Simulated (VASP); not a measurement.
Write the native input for VASP 6.6.1 that does the following.

```yaml
Task: single point
Functional: PBE
Potentials_or_basis: VASP PAW PBE potentials, release 64 (Ac, S)
Cutoff: 500 eV
k_mesh: 8 × 8 × 8
Occupations: gaussian, width 0.05 eV
Spin: no spin polarisation
Dipole_correction: no
Further_INCAR_settings: ALGO = Normal; EDIFF = 1e-06; NBANDS = 18
```

The structure of AcS2 lies in POSCAR:

```
AcS2
1.0
    0.0000000000      3.6398709109      3.6398709109
    3.6398709109      0.0000000000      3.6398709109
    3.6398709109      3.6398709109      0.0000000000
Ac S
1 2
Direct
    0.0000000000      0.0000000000      0.0000000000
    0.2500000000      0.2500000000      0.2500000000
    0.7500000000      0.7500000000      0.7500000000
```

These files were run (other wordings do the same):

INCAR

```
ALGO = Normal ; EDIFF = 1E-6
ENCUT = 500 ; GGA = PE
GGA_COMPAT = False ; ISIF = 2
ISMEAR = 0 ; LASPH = True
LCHARG = False ; LMAXMIX = 6
LREAL = False ; LWAVE = False
NBANDS = 18 ; NELM = 200
PREC = Accurate ; SIGMA = 0.05
```

KPOINTS

```
k-points
0
Gamma
  8 8 8
```

Potentials or basis: VASP PAW PBE potentials, release 64 (Ac, S).

Run with:

```sh
$ cat potpaw_PBE.64/Ac/POTCAR potpaw_PBE.64/S/POTCAR > POTCAR
$ mpirun -np 1 vasp_std > vasp.out
```

It gave:

```json
{
  "Pressure": "-4.3 GPa",
  "Band gap on the k mesh": "zero (an odd number of electrons rules out a gap without spin polarisation)"
}
```

Caveat: the cell stands under tension; spin-orbit coupling is left out, which moves the levels of the heavy elements; an odd number of electrons without spin polarisation forces a metal; a magnetic or distorted state may lie lower.

It took 2.2 min on 1 thread of Intel Xeon 8259CL, with other jobs on the host, peak memory 0.24 GiB.
